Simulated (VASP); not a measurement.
# Ta (C2/m) in VASP: single point with r2SCAN

Aim: the single point of Ta with r2SCAN.

All numbers are computed with VASP 6.6.1; they aren't measurements. Logs are shortened: lines on timing, memory, paths and dates and some standing lists are left out, and cuts for length are marked.

## (1) The cell of the first run

The typed cell holds 1 atom: a = 2.744 Å, b = 2.744 Å, c = 2.912 Å, α = 71.80°, β = 71.80°, γ = 109.47°.

## (2) Single point, r2SCAN

The input, POSCAR:

```
Ta
1.0
    2.7438861759     -0.0000022204     -0.0029352934
   -0.9146308186      2.5869599556     -0.0029352934
    0.9119984933      1.2897606380      2.4465288008
Ta
1
Direct
    0.0000000000      0.0000000000      0.0000000000
```

The input, INCAR.step1:

```
  PREC = Accurate
  ENCUT = 550
  ISMEAR = 0
  SIGMA = 0.1
  LREAL = False
  LASPH = True
  NELM = 120
  NBANDS = 12
  GGA = PE
  ALGO = Normal
  EDIFF = 1E-5
  LWAVE = True
  LCHARG = False
  GGA_COMPAT = False
```

The input, INCAR.step2:

```
  PREC = Accurate
  ENCUT = 550
  EDIFF = 1E-6
  ISMEAR = 0
  SIGMA = 0.1
  LREAL = False
  LASPH = True
  NELM = 120
  ALGO = Normal
  ISIF = 2
  LWAVE = False
  LCHARG = False
  METAGGA = R2SCAN
  LMIXTAU = True
  NBANDS = 12
  ISTART = 1
  GGA_COMPAT = False
```

The input, KPOINTS:

```
Automatic mesh
0
Gamma
  13 13 14
```

Potentials or basis: VASP PAW PBE potentials, release 64 (Ta_pv).

Launch:

```sh
> cat potpaw_PBE.64/Ta_pv/POTCAR > POTCAR
> cp INCAR.step1 INCAR
> mpirun -np 1 vasp_std > vasp.out
> cp INCAR.step2 INCAR
> mpirun -np 1 vasp_std > vasp.out
```

OUTCAR:

```text
PREC = Accurate
   ENCUT = 550
   EDIFF = 1E-6
   ISMEAR = 0
   LREAL = False
   LASPH = True
   NELM = 120
   ISIF = 2
   METAGGA = R2SCAN
   ISTART = 1

 ion  position               nearest neighbor table
   1  0.000  0.000  0.000-

  LATTYP: Found a base centered monoclinic cell.
 ALAT       =     3.1683686575
 B/A-ratio  =     1.4142135624
 C/A-ratio  =     0.9191382323
 COS(beta)  =    -0.5408655996

  Lattice vectors:

 A1 = (  -2.7438861759,   0.0000022204,   0.0029352934)
 A2 = (   0.9146308186,  -2.5869599556,   0.0029352934)
 A3 = (   0.9119984933,   1.2897606380,   2.4465288008)

Analysis of symmetry for initial positions (statically):
=====================================================================
 Subroutine PRICEL returns:
 Original cell was already a primitive cell.

 Routine SETGRP: Setting up the symmetry group for a
 base centered monoclinic supercell.

 Subroutine GETGRP returns: Found  4 space group operations
 (whereof  4 operations were pure point group operations)
 out of a pool of  4 trial point group operations.

The static configuration has the point symmetry C_2h.

Analysis of symmetry for dynamics (positions and initial velocities):
=====================================================================
 Subroutine PRICEL returns:
 Original cell was already a primitive cell.

 Routine SETGRP: Setting up the symmetry group for a
 base centered monoclinic supercell.

 Subroutine GETGRP returns: Found  4 space group operations
 (whereof  4 operations were pure point group operations)
 out of a pool of  4 trial point group operations.

The dynamic configuration has the point symmetry C_2h.

 Subroutine INISYM returns: Found  4 space group operations
 (whereof  4 operations are pure point group operations),
 and found     1 'primitive' translations

----------------------------------------------------------------------------------------

                                     Primitive cell

  volume of cell :      17.3870

  direct lattice vectors                    reciprocal lattice vectors
     2.743886176 -0.000002220 -0.002935293     0.364228970  0.128543772 -0.203540203
    -0.914630819  2.586959956 -0.002935293    -0.000217426  0.386246290 -0.203540203
     0.911998493  1.289760638  2.446528801     0.000436733  0.000617634  0.408253972

  length of vectors
     2.743887746  2.743887746  2.912168767     0.436594615  0.436594615  0.408254672

  position of ions in fractional coordinates (direct lattice)
     0.000000000  0.000000000  0.000000000

  ion indices of the primitive-cell ions
   primitive index   ion index
                 1           1

----------------------------------------------------------------------------------------

 KPOINTS: Automatic mesh

Automatic generation of k-mesh.
 Grid dimensions read from file:
 generate k-points for:   13   13   14

 Generating k-lattice:

  Cartesian coordinates                     Fractional coordinates (reciprocal lattice)
     0.028017613  0.009887982 -0.015656939     0.076923077 -0.000000000  0.000000000
    -0.000016725  0.029711253 -0.015656939    -0.000000000  0.076923077  0.000000000
     0.000031195  0.000044117  0.029160998     0.000000000  0.000000000  0.071428571

  Length of vectors
     0.033584201  0.033584201  0.029161048

  Shift w.r.t. Gamma in fractional coordinates (k-lattice)
     0.000000000  0.000000000  0.000000000

 Subroutine IBZKPT returns following result:
 ===========================================

 Found    644 irreducible k-points:

 Following reciprocal coordinates:
            Coordinates               Weight
  0.000000  0.000000  0.000000      1.000000
  0.076923  0.000000 -0.000000      4.000000
  0.153846  0.000000 -0.000000      4.000000
  0.230769  0.000000 -0.000000      4.000000
  0.307692  0.000000 -0.000000      4.000000
  0.384615  0.000000 -0.000000      4.000000
[... 16 lines left out ...]
  0.384615  0.153846  0.000000      4.000000
  0.461538  0.153846 -0.000000      4.000000
 [... further k-points ...]
   k-points           NKPTS =    644   k-points in BZ     NKDIM =    644   number of bands    NBANDS=     12
   number of dos      NEDOS =    301   number of ions     NIONS =      1
   total plane-waves  NPLWV =  13824
   dimension x,y,z NGX =    24 NGY =   24 NGZ =   24
   dimension x,y,z NGXF=    48 NGYF=   48 NGZF=   48
   ions per type =               1
   NGX,Y,Z   is equivalent  to a cutoff of  14.54, 14.54, 13.70 a.u.
   NGXF,Y,Z  is equivalent  to a cutoff of  29.08, 29.08, 27.40 a.u.
 SYSTEM =  unknown system
   PREC   = accura    normal or accurate (medium, high low for compatibility)
   ISTART =      1    job   : 0-new  1-cont  2-samecut
   ICHARG =      0    charge: 1-file 2-atom 10-const
   ISPIN  =      1    spin polarized calculation?
   LNONCOLLINEAR =      F non collinear calculations
   LSORBIT =      F    spin-orbit coupling
   LASPH  =      T    aspherical Exc in radial PAW
   ENCUT  =  550.0 eV  40.42 Ry    6.36 a.u.   5.25  5.25  5.57*2*pi/ulx,y,z
   NELM   =    120;   NELMIN=  2; NELMDL=  0     # of ELM steps
   EDIFF  = 0.1E-05   stopping-criterion for ELM
   LREAL  =      F    real-space projection
   EDIFFG = 0.1E-04   stopping-criterion for IOM
   NSW    =      0    number of steps for IOM
   IBRION =     -1    ionic relax: 0-MD 1-quasi-New 2-CG
   NFREE  =      0    steps in history (QN), initial steepest desc. (CG)
   ISIF   =      2    stress and relaxation
   ISYM   =      2    0-nonsym 1-usesym 2-fastsym
   POTIM  = 0.5000    time-step for ionic-motion
   TEBEG  =    0.0;   TEEND  =   0.0 temperature during run
   PSTRESS=    0.0 pullay stress
   NELECT =      11.0000    total number of electrons
   NUPDOWN=      -1.0000    fix difference up-down
   EMIN   =  10.00;   EMAX   =-10.00  energy-range for DOS
   EFERMI =   0.00;   METHOD = LEGACY
   ISMEAR =     0;   SIGMA  =   0.10  broadening in eV -4-tet -1-fermi 0-gaus
   EFERMI_NEDOS =   21; number of points for ismear=-14 and -15
   IALGO  =     38    algorithm
   IMIX   =      4    mixing-type and parameters
     AMIX     =   0.40;   BMIX     =  1.00
     AMIX_MAG =   1.60;   BMIX_MAG =  1.00
  volume/ion in A,a.u.               =      17.39       117.33
  Fermi-wavevector in a.u.,A,eV,Ry     =   1.405391  2.655805 26.873209  1.975125
  Thomas-Fermi vector in A             =   2.527857
   LORBIT       =      0    0 simple, 1 ext, 2 COOP (PROOUT), +10 PAW based schemes
   METAGGA = R2SCAN    functional components
   LHFCALC =     F    Hartree Fock is set to
   AEXX    =    0.0000 exact exchange contribution
   IVDW    =     0    specifies the selected vdW correction
   LEPSILON=     F    determine dielectric tensor
   LRPA    =     F    only Hartree local field effects (RPA)
 non-spin polarized calculation
 Gauss-broadening in eV      SIGMA  =   0.10
  energy-cutoff  :      550.00
  volume of cell :       17.39
 maximum number of plane-waves:       524
 NGX is ok and might be reduce to    24

 number of electron      11.0000000 magnetization

 Free energy of the ion-electron system (eV)
  ---------------------------------------------------
  ext. energy  EPLUGINS =         0.00000000
  ---------------------------------------------------
  free energy    TOTEN  =       -48.51750809 eV

  energy without entropy =      -48.51102869  energy(sigma->0) =      -48.51426839

 E-fermi :   5.6272     XC(G=0): -13.9678

 val. band max:        5.6269646943   @ k =  -0.3077  -0.3846   0.1429
 cond. band min:       5.6272110027   @ k =  -0.2308   0.3077   0.0714
 fundamental gap:      0.0002463084
 Fermi energy:         5.6271860561

 k-point     1 :       0.0000    0.0000    0.0000
  band No.  band energies     occupation
      1     -28.6070      2.00000
      2     -28.4171      2.00000
      3     -28.2890      2.00000
      4      -2.8373      2.00000
      5       5.7922      0.01961
      6       5.8697      0.00060
      7       7.5247      0.00000
      8       9.9150      0.00000
      9      10.5555      0.00000
     10      17.9477      0.00000
     11      20.4380      0.00000
     12      22.1721      0.00000

 k-point     2 :       0.0769    0.0000   -0.0000
  band No.  band energies     occupation
      1     -28.6350      2.00000
      2     -28.4728      2.00000
      3     -28.3237      2.00000
      4      -2.5448      2.00000
      5       5.7227      0.17668
      6       6.0123      0.00000
      7       7.4544      0.00000
      8       9.8321      0.00000
      9      10.3310      0.00000
     10      17.9477      0.00000
     11      20.9607      0.00000
     12      22.6480      0.00000

 k-point     3 :       0.1538    0.0000   -0.0000
  band No.  band energies     occupation
      1     -28.7797      2.00000
      2     -28.6097      2.00000
      3     -28.3631      2.00000
      4      -1.7311      2.00000
      5       5.3939      1.99903
      6       6.1388      0.00000
      7       7.6247      0.00000
      8       9.6334      0.00000
      9      10.1610      0.00000
     10      17.9477      0.00000
     11      21.9544      0.00000
     12      23.7197      0.00000
[... 286 lines left out ...]
 k-point    23 :       0.3846    0.1538    0.0000
  band No.  band energies     occupation
      1     -29.7195      2.00000
      2     -28.9784      2.00000
      3     -28.6301      2.00000
      4       1.7180      2.00000
      5       4.0732      2.00000
      6       6.1299      0.00000
      7       9.5281      0.00000
      8      11.6116      0.00000
      9      14.6680      0.00000
     10      17.6804      0.00000
     11      17.9694      0.00000
     12      20.2025      0.00000

 k-point    24 :       0.4615    0.1538   -0.0000
  band No.  band energies     occupation
      1     -29.7802      2.00000
      2     -28.9556      2.00000
      3     -28.6177      2.00000
      4       1.7528      2.00000
      5       4.0661      2.00000
      6       6.0199      0.00000
      7       9.6120      0.00000
      8      11.1567      0.00000
      9      15.1197      0.00000
     10      17.9268      0.00000
     11      18.2324      0.00000
     12      20.2811      0.00000

 [... further k-points ...]

------------------------ aborting loop because EDIFF is reached ----------------------------------------

  FORCE on cell =-STRESS in cart. coord.  units (eV):
  Direction    XX          YY          ZZ          XY          YZ          ZX
  --------------------------------------------------------------------------------------
  -------------------------------------------------------------------------------------
  Total        1.5670454      1.5563377      0.0800689     -0.0151430     -0.0070157     -0.0049608
  in kB      144.3999090    143.4132130      7.3781751     -1.3953988     -0.6464780     -0.4571265
  external PRESSURE =      98.3970990 kB  Pullay stress =       0.0000000 kB

 VOLUME and BASIS-vectors are now :
 -----------------------------------------------------------------------------
  energy-cutoff  :      550.00
  volume of cell :       17.39
      direct lattice vectors                 reciprocal lattice vectors
     2.743886176 -0.000002220 -0.002935293     0.364228970  0.128543772 -0.203540203
    -0.914630819  2.586959956 -0.002935293    -0.000217426  0.386246290 -0.203540203
     0.911998493  1.289760638  2.446528801     0.000436733  0.000617634  0.408253972

 POSITION                                       TOTAL-FORCE (eV/Angst)
 -----------------------------------------------------------------------------------
      0.00000      0.00000      0.00000         0.000000      0.000000      0.000000
 -----------------------------------------------------------------------------------
    total drift:                               -0.000000     -0.000000      0.000000

  FREE ENERGIE OF THE ION-ELECTRON SYSTEM (eV)
  ---------------------------------------------------
  free  energy   TOTEN  =       -48.5175080909 eV

  energy  without entropy=      -48.5110286923  energy(sigma->0) =      -48.51426839
```

It took 9.4 min on 1 thread of Intel Xeon 8481C, shared host; peak memory 0.26 GiB.

What came out:

```yaml
Free_energy: -48.5175 eV
Pressure: 9.8 GPa
Band_gap_on_the_k_mesh: zero (an odd number of electrons rules out a gap without spin polarisation)
```

Stress tensor (GPa, compression positive):
```
14.44 -0.14 -0.05
-0.14 14.34 -0.06
-0.05 -0.06  0.74
```

Levels at points of the mesh, in eV from the Fermi level:
```csv
k point,band 4,band 5,band 6,band 7,band 8,band 9
"(0.00, 0.00, 0.00)",-8.46,0.17,0.24,1.90,4.29,4.93
"(0.00, 0.00, 0.50)",-4.89,-1.54,0.70,4.47,5.96,7.84
```

Caveat: the stress differs along the axes, from 1 to 14 GPa; the PAW data sets were made with another functional, which shifts forces and pressure a little; spin-orbit coupling is left out, which moves the levels of the heavy elements.
